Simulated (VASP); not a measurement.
Crystal: Mg.

```
Mg
1.0
    -1.47650    1.47650    1.47650
     1.47650   -1.47650    1.47650
     1.47650    1.47650   -1.47650
Mg
1
Direct
  0.00000 0.00000 0.00000
```

This isn't the form of Mg at room conditions, which is hcp.

Base run:

| Item | Value |
| --- | --- |
| Program | VASP 6.6.1 |
| Functional | r2SCAN |
| Potentials or basis | VASP PAW PBE potentials, release 64 (Mg) |
| Cutoff | 660 eV |
| k mesh | 19 × 19 × 19 |
| Occupations | fermi-dirac, width 0.03 eV |
| Spin | no spin polarisation |

Its results: band gap on the k mesh zero (bands 1 and 2 overlap by 4.30 eV); pressure 63.4 GPa.

Problem. The run is repeated on the same cell with these changes: functional from r2SCAN to PBEsol; cutoff from 660 eV to 600 eV. What comes out?

Solution. Band gap on the k mesh zero (bands 1 and 2 overlap by 4.21 eV); pressure 61.5 GPa.

Caveats: the cell stands under pressure; the PAW data sets were made with another functional, which shifts forces and pressure a little.

Wall-clock times: PBEsol single point, 14 s; r2SCAN single point, 93 s. They ran on one MPI rank of AMD EPYC 7R43 (Zen 3). Launch command: `mpirun -np 1 vasp_std > vasp.out`. Each time covers all that its run computed. The hosts were shared with other jobs.
